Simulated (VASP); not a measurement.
Here is a VASP 6.6.1 calculation.

INCAR

```
PREC     = Accurate       # precision mode
ENCUT    = 600            # plane-wave cutoff, eV
EDIFF    = 1E-8           # SCF threshold, eV
ISMEAR   = 0              # smearing method
SIGMA    = 0.01           # smearing width, eV
LREAL    = False          # projectors in reciprocal space
LASPH    = True           # aspherical terms in the spheres
NELM     = 120            # most SCF steps
ALGO     = Normal         # electronic algorithm
ISIF     = 2              # what is computed and relaxed
LWAVE    = False          # write WAVECAR
LCHARG   = False          # write CHGCAR
GGA      = PE             # functional
IBRION   = 8              # ionic algorithm
NSW      = 1              # ionic steps
LEPSILON = True           # dielectric tensor by DFPT
GGA_COMPAT= False
```

File KPOINTS:

```
regular mesh
0
Gamma
  10 10 10
```

The input POSCAR:

```
C
1.0
    0.0000000000      1.7857721275      1.7857721275
    1.7857721275      0.0000000000      1.7857721275
    1.7857721275      1.7857721275      0.0000000000
C
2
Direct
    0.0000000000      0.0000000000      0.0000000000
    0.2500000000      0.2500000000      0.2500000000
```

Potentials or basis: VASP PAW PBE potentials, release 64 (C).

Launch:

```bash
$ cat potpaw_PBE.64/C/POTCAR > POTCAR
$ mpirun -np 1 vasp_std > vasp.out
```

**Question.** What does it give for the electronic dielectric tensor (diagonal)?

**Answer.** 5.86.

**Question.** What does it give for the Born charges (mean of the diagonal)?

**Answer.** C +0.00 e.

**Question.** Predict the highest phonon frequency at Γ.

**Answer.** 1294 cm⁻¹.

Phonon frequencies in cm⁻¹ (negative: imaginary):
| q point | frequencies |
| --- | --- |
| (0.000, 0.000, 0.000) | 0 0 0 1294 1294 1294 |

Timing: the PBE phonon run behind this took 98 s on one MPI rank of Intel Xeon 8481C. The host was shared with other jobs, which can slow a run.
